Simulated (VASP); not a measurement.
## ZrS: single point with PBEsol

Crystal: ZrS.

```
Zr S
1.0
     0.00000    2.71442    2.71442
     2.71442    0.00000    2.71442
     2.71442    2.71442    0.00000
Zr S
1 1
Direct
  0.00000 0.00000 0.00000
  0.50000 0.50000 0.50000
```

* Program: VASP 6.6.1
* Task: single point
* Functional: PBEsol
* Potentials or basis: VASP PAW PBE potentials, release 64 (Zr_sv, S)
* Cutoff: 520 eV
* k mesh: 16 × 16 × 16
* Occupations: gaussian, width 0.15 eV
* Spin: no spin polarisation

| Quantity | Value |
| --- | --- |
| Pressure | -15.6 GPa |
| Band gap on the k mesh | zero (bands 9 and 10 overlap by 2.39 eV) |

Levels at points of the mesh, in eV from the Fermi level:
| k point | band 6 | band 7 | band 8 | band 9 | band 10 | band 11 | band 12 | band 13 |
| --- | --- | --- | --- | --- | --- | --- | --- | --- |
| (0.00, 0.00, 0.00) | -3.47 | -3.47 | -3.47 | -1.16 | -1.16 | -1.16 | -0.58 | -0.58 |
| (0.50, 0.00, 0.00) | -7.52 | -5.57 | -5.57 | 1.23 | 1.23 | 1.45 | 1.78 | 4.76 |
| (0.50, 0.50, 0.00) | -6.04 | -4.37 | -4.37 | -3.01 | 0.45 | 2.00 | 2.00 | 2.36 |

It took 100 s on 1 thread of Intel(R) Xeon(R) Platinum 8259CL CPU @ 2.50GHz (Skylake/Cascade Lake) (shared host), peak memory 0.23 GiB.

Caveat: the cell stands under tension; the PAW data sets were made with another functional, which shifts forces and pressure a little.
